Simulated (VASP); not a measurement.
# Bi (Im-3m) in VASP: notebook, part 2 of 2

VASP 6.6.1.

## Step 3: Single point, PBEsol+D3(BJ) (26.77 Å³/atom)

This run uses another cell than the first one, of 26.77 Å³/atom.

The input, INCAR:

```
SYSTEM = Bi
ALGO     = Normal         ! electronic algorithm
EDIFF    = 1E-6           ! SCF threshold, eV
ENCUT    = 500            ! plane-wave cutoff, eV
GGA      = PS             ! functional
GGA_COMPAT= .False.      
ISIF     = 2              ! what is computed and relaxed
ISMEAR   = 0              ! smearing method
IVDW     = 12             ! dispersion correction
LASPH    = .True.         ! aspherical terms in the spheres
LCHARG   = .False.        ! write CHGCAR
LREAL    = .False.        ! projectors in reciprocal space
LWAVE    = .False.        ! write WAVECAR
NBANDS   = 14             ! bands
NELM     = 120            ! most SCF steps
PREC     = Accurate       ! precision mode
SIGMA    = 0.1            ! smearing width, eV
```

The input, KPOINTS:

```
k-points
0
Gamma
  16 16 16
  0 0 0
```

The input, POSCAR:

```
Bi
1.0
   -1.8845948190      1.8845948190      1.8845948190
    1.8845948190     -1.8845948190      1.8845948190
    1.8845948190      1.8845948190     -1.8845948190
Bi
1
Direct
    0.0000000000      0.0000000000      0.0000000000
```

Potentials or basis: VASP PAW PBE potentials, release 64 (Bi_d).

Run with:

```console
cat potpaw_PBE.64/Bi_d/POTCAR > POTCAR
mpirun -np 1 vasp_std > vasp.out
```

OUTCAR:

```text
SYSTEM = Bi
   EDIFF = 1E-6
   ENCUT = 500
   GGA = PS
   ISIF = 2
   ISMEAR = 0
   IVDW = 12
   LASPH = .True.
   LREAL = .False.
   NELM = 120
   PREC = Accurate
 IVDW          = 12

 ion  position               nearest neighbor table
   1  0.000  0.000  0.000-

  LATTYP: Found a body centered cubic cell.
 ALAT       =     3.7691896380

  Lattice vectors:

 A1 = (  -1.8845948190,   1.8845948190,   1.8845948190)
 A2 = (   1.8845948190,  -1.8845948190,   1.8845948190)
 A3 = (   1.8845948190,   1.8845948190,  -1.8845948190)

Analysis of symmetry for initial positions (statically):
=====================================================================
 Subroutine PRICEL returns:
 Original cell was already a primitive cell.

 Routine SETGRP: Setting up the symmetry group for a
 body centered cubic supercell.

 Subroutine GETGRP returns: Found 48 space group operations
 (whereof 48 operations were pure point group operations)
 out of a pool of 48 trial point group operations.

The static configuration has the point symmetry O_h .

Analysis of symmetry for dynamics (positions and initial velocities):
=====================================================================
 Subroutine PRICEL returns:
 Original cell was already a primitive cell.

 Routine SETGRP: Setting up the symmetry group for a
 body centered cubic supercell.

 Subroutine GETGRP returns: Found 48 space group operations
 (whereof 48 operations were pure point group operations)
 out of a pool of 48 trial point group operations.

The dynamic configuration has the point symmetry O_h .

 Subroutine INISYM returns: Found 48 space group operations
 (whereof 48 operations are pure point group operations),
 and found     1 'primitive' translations

----------------------------------------------------------------------------------------

                                     Primitive cell

  volume of cell :      26.7740

  direct lattice vectors                    reciprocal lattice vectors
    -1.884594819  1.884594819  1.884594819     0.000000000  0.265309018  0.265309018
     1.884594819 -1.884594819  1.884594819     0.265309018  0.000000000  0.265309018
     1.884594819  1.884594819 -1.884594819     0.265309018  0.265309018  0.000000000

  length of vectors
     3.264213978  3.264213978  3.264213978     0.375203611  0.375203611  0.375203611

  position of ions in fractional coordinates (direct lattice)
     0.000000000  0.000000000  0.000000000

  ion indices of the primitive-cell ions
   primitive index   ion index
                 1           1

----------------------------------------------------------------------------------------

 KPOINTS: k-points

Automatic generation of k-mesh.
 Grid dimensions read from file:
 generate k-points for:   16   16   16

 Generating k-lattice:

  Cartesian coordinates                     Fractional coordinates (reciprocal lattice)
     0.000000000  0.016581814  0.016581814     0.062500000  0.000000000  0.000000000
     0.016581814  0.000000000  0.016581814     0.000000000  0.062500000  0.000000000
     0.016581814  0.016581814  0.000000000     0.000000000  0.000000000  0.062500000

  Length of vectors
     0.023450226  0.023450226  0.023450226

  Shift w.r.t. Gamma in fractional coordinates (k-lattice)
     0.000000000  0.000000000  0.000000000

 Subroutine IBZKPT returns following result:
 ===========================================

 Found    145 irreducible k-points:

 Following reciprocal coordinates:
            Coordinates               Weight
  0.000000  0.000000  0.000000      1.000000
  0.062500  0.000000  0.000000     12.000000
  0.125000  0.000000  0.000000     12.000000
  0.187500  0.000000  0.000000     12.000000
  0.250000  0.000000  0.000000     12.000000
  0.312500  0.000000  0.000000     12.000000
[... 16 lines left out ...]
  0.187500  0.187500  0.000000     24.000000
  0.250000  0.187500 -0.000000     48.000000
 [... further k-points ...]
   k-points           NKPTS =    145   k-points in BZ     NKDIM =    145   number of bands    NBANDS=     14
   number of dos      NEDOS =    301   number of ions     NIONS =      1
   total plane-waves  NPLWV =  13824
   dimension x,y,z NGX =    24 NGY =   24 NGZ =   24
   dimension x,y,z NGXF=    48 NGYF=   48 NGZF=   48
   ions per type =               1
   NGX,Y,Z   is equivalent  to a cutoff of  12.22, 12.22, 12.22 a.u.
   NGXF,Y,Z  is equivalent  to a cutoff of  24.45, 24.45, 24.45 a.u.
 SYSTEM =  Bi
   PREC   = accura    normal or accurate (medium, high low for compatibility)
   ISTART =      0    job   : 0-new  1-cont  2-samecut
   ICHARG =      2    charge: 1-file 2-atom 10-const
   ISPIN  =      1    spin polarized calculation?
   LNONCOLLINEAR =      F non collinear calculations
   LSORBIT =      F    spin-orbit coupling
   LASPH  =      T    aspherical Exc in radial PAW
   ENCUT  =  500.0 eV  36.75 Ry    6.06 a.u.   5.95  5.95  5.95*2*pi/ulx,y,z
   NELM   =    120;   NELMIN=  2; NELMDL= -5     # of ELM steps
   EDIFF  = 0.1E-05   stopping-criterion for ELM
   LREAL  =      F    real-space projection
   EDIFFG = 0.1E-04   stopping-criterion for IOM
   NSW    =      0    number of steps for IOM
   IBRION =     -1    ionic relax: 0-MD 1-quasi-New 2-CG
   NFREE  =      0    steps in history (QN), initial steepest desc. (CG)
   ISIF   =      2    stress and relaxation
   ISYM   =      2    0-nonsym 1-usesym 2-fastsym
   POTIM  = 0.5000    time-step for ionic-motion
   TEBEG  =    0.0;   TEEND  =   0.0 temperature during run
   PSTRESS=    0.0 pullay stress
   NELECT =      15.0000    total number of electrons
   NUPDOWN=      -1.0000    fix difference up-down
   EMIN   =  10.00;   EMAX   =-10.00  energy-range for DOS
   EFERMI =   0.00;   METHOD = LEGACY
   ISMEAR =     0;   SIGMA  =   0.10  broadening in eV -4-tet -1-fermi 0-gaus
   EFERMI_NEDOS =   21; number of points for ismear=-14 and -15
   IALGO  =     38    algorithm
   IMIX   =      4    mixing-type and parameters
     AMIX     =   0.40;   BMIX     =  1.00
     AMIX_MAG =   1.60;   BMIX_MAG =  1.00
  volume/ion in A,a.u.               =      26.77       180.68
  Fermi-wavevector in a.u.,A,eV,Ry     =   1.349586  2.550348 24.781415  1.821383
  Thomas-Fermi vector in A             =   2.477161
   LORBIT       =      0    0 simple, 1 ext, 2 COOP (PROOUT), +10 PAW based schemes
   GGA     = PS    functional components
   LHFCALC =     F    Hartree Fock is set to
   AEXX    =    0.0000 exact exchange contribution
   IVDW    =    12    specifies the selected vdW correction
   LEPSILON=     F    determine dielectric tensor
   LRPA    =     F    only Hartree local field effects (RPA)
 non-spin polarized calculation
 Gauss-broadening in eV      SIGMA  =   0.10
  energy-cutoff  :      500.00
  volume of cell :       26.77
 maximum number of plane-waves:       694
   NGX = 11   NGY = 11   NGZ = 11

 number of electron      14.9999995 magnetization

 Free energy of the ion-electron system (eV)
  ---------------------------------------------------
  ext. energy  EPLUGINS =         0.00000000
  ---------------------------------------------------
  free energy    TOTEN  =        -4.14077768 eV

  energy without entropy =       -4.13815840  energy(sigma->0) =       -4.13946804

 E-fermi :   9.7244     XC(G=0): -11.1769

 val. band max:        9.7222104777   @ k =   0.3125   0.1250   0.0625
 cond. band min:       9.7741929211   @ k =   0.3125   0.1875   0.1250
 fundamental gap:      0.0519824434
 Fermi energy:         9.7244418171

 k-point     1 :       0.0000    0.0000    0.0000
  band No.  band energies     occupation
      1     -13.3484      2.00000
      2     -13.3484      2.00000
      3     -13.3484      2.00000
      4     -13.1375      2.00000
      5     -13.1375      2.00000
      6      -4.9326      2.00000
      7      16.0527      0.00000
      8      16.0527      0.00000
      9      16.0527      0.00000
     10      20.2303      0.00000
     11      20.2303      0.00000
     12      20.2303      0.00000
     13      20.9965      0.00000
     14      22.4921      0.00000
[... 375 lines left out ...]
 k-point    24 :       0.2500    0.1875   -0.0000
  band No.  band energies     occupation
      1     -13.3743      2.00000
      2     -13.2905      2.00000
      3     -13.1705      2.00000
      4     -13.1586      2.00000
      5     -13.0837      2.00000
      6      -1.9726      2.00000
      7       6.4617      2.00000
      8       9.5177      1.99653
      9      13.0634      0.00000
     10      18.4470      0.00000
     11      19.7339      0.00000
     12      22.2280      0.00000
     13      24.6377      0.00000
     14      24.7613      0.00000

 [... further k-points ...]

------------------------ aborting loop because EDIFF is reached ----------------------------------------

 Edisp (eV)   -0.61293

 E8    (eV) :    -0.4390

  FORCE on cell =-STRESS in cart. coord.  units (eV):
  Direction    XX          YY          ZZ          XY          YZ          ZX
  --------------------------------------------------------------------------------------
  -------------------------------------------------------------------------------------
  Total       0.83202     0.83202     0.83202     0.00000    -0.00000    -0.00000
  in kB      49.78872    49.78872    49.78872     0.00000    -0.00000    -0.00000
  external pressure =       49.79 kB  Pullay stress =        0.00 kB

 VOLUME and BASIS-vectors are now :
 -----------------------------------------------------------------------------
  energy-cutoff  :      500.00
  volume of cell :       26.77
      direct lattice vectors                 reciprocal lattice vectors
    -1.884594819  1.884594819  1.884594819     0.000000000  0.265309018  0.265309018
     1.884594819 -1.884594819  1.884594819     0.265309018  0.000000000  0.265309018
     1.884594819  1.884594819 -1.884594819     0.265309018  0.265309018  0.000000000

 POSITION                                       TOTAL-FORCE (eV/Angst)
 -----------------------------------------------------------------------------------
      0.00000      0.00000      0.00000         0.000000      0.000000     -0.000000
 -----------------------------------------------------------------------------------
    total drift:                                0.000000      0.000000      0.000000

  FREE ENERGIE OF THE ION-ELECTRON SYSTEM (eV)
  ---------------------------------------------------
  free  energy   TOTEN  =        -4.7537112298 eV

  energy  without entropy=       -4.7510919532  energy(sigma->0) =       -4.75240159
```

It took 22 s on 1 thread of Intel Xeon (Emerald Rapids), shared host; peak memory 0.18 GiB.

Results:

```yaml
Free_energy: -4.7537 eV
Pressure: 5.0 GPa
Band_gap_on_the_k_mesh: zero (an odd number of electrons rules out a gap without spin polarisation)
Dispersion_energy_per_atom: -0.613 eV
```

Caveat: the cell stands under pressure; the PAW data sets were made with another functional, which shifts forces and pressure a little; spin-orbit coupling is left out, which moves the levels of the heavy elements.

The gap in the log of VASP goes by the Fermi energy; the results here count the filled bands.